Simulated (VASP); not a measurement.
Wanted: the native input for a VASP 6.6.1 run.

| Quantity | Value |
| --- | --- |
| Task | single point |
| Functional | PBE |
| Potentials or basis | VASP PAW PBE potentials, release 64 (Tl_d, Ru_pv) |
| Cutoff | 520 eV |
| k mesh | 6 × 6 × 6 |
| Occupations | gaussian, width 0.1 eV |
| Spin | no spin polarisation |
| Dipole correction | no |
| Further INCAR settings | ALGO = Normal; EDIFF = 1e-06; NBANDS = 27 |

The structure of Tl2Ru lies in POSCAR:

```
Tl2Ru
1.0
    1.6754300583      0.9673099951      6.9020957224
   -1.6754300583      0.9673099951      6.9020957224
    0.0000000000     -1.9346199903      6.9020957224
Tl Ru
2 1
Direct
    0.7656842444      0.7656842444      0.7656842444
    0.2343157556      0.2343157556      0.2343157556
    0.0000000000      0.0000000000      0.0000000000
```

One way to write it, as run:

INCAR

```
SYSTEM = Tl2Ru
PREC     = Accurate       ! precision mode
ENCUT    = 520            ! plane-wave cutoff, eV
EDIFF    = 1E-6           ! SCF threshold, eV
ISMEAR   = 0              ! smearing method
SIGMA    = 0.1            ! smearing width, eV
LREAL    = .FALSE.        ! projectors in reciprocal space
LASPH    = .TRUE.         ! aspherical terms in the spheres
NELM     = 100            ! most SCF steps
ALGO     = Normal         ! electronic algorithm
ISIF     = 2              ! what is computed and relaxed
LWAVE    = .FALSE.        ! write WAVECAR
LCHARG   = .FALSE.        ! write CHGCAR
GGA      = PE             ! functional
NBANDS   = 27             ! bands
```

KPOINTS

```
regular mesh
0
G
  6 6 6
  0 0 0
```

Potentials or basis: VASP PAW PBE potentials, release 64 (Tl_d, Ru_pv).

Run with:

```bash
$ cat potpaw_PBE.64/Tl_d/POTCAR potpaw_PBE.64/Ru_pv/POTCAR > POTCAR
$ mpirun -np 1 vasp_std > vasp.out
```

Results of the run:

| Property | Result |
| --- | --- |
| Pressure | 0.1 GPa |
| Largest force | 0.007 eV/Å |
| Band gap on the k mesh | zero (bands 20 and 21 overlap by 0.61 eV) |

Caveat: the k points lie up to 0.36 Å⁻¹ apart, too coarse for converged energies and pressures of a metal; spin-orbit coupling is left out, which moves the levels of the heavy elements.

It took 2.9 min on 1 thread of Intel(R) Xeon(R) Platinum 8259CL CPU @ 2.50GHz (Skylake/Cascade Lake), on a shared host, peak memory 0.4 GiB.
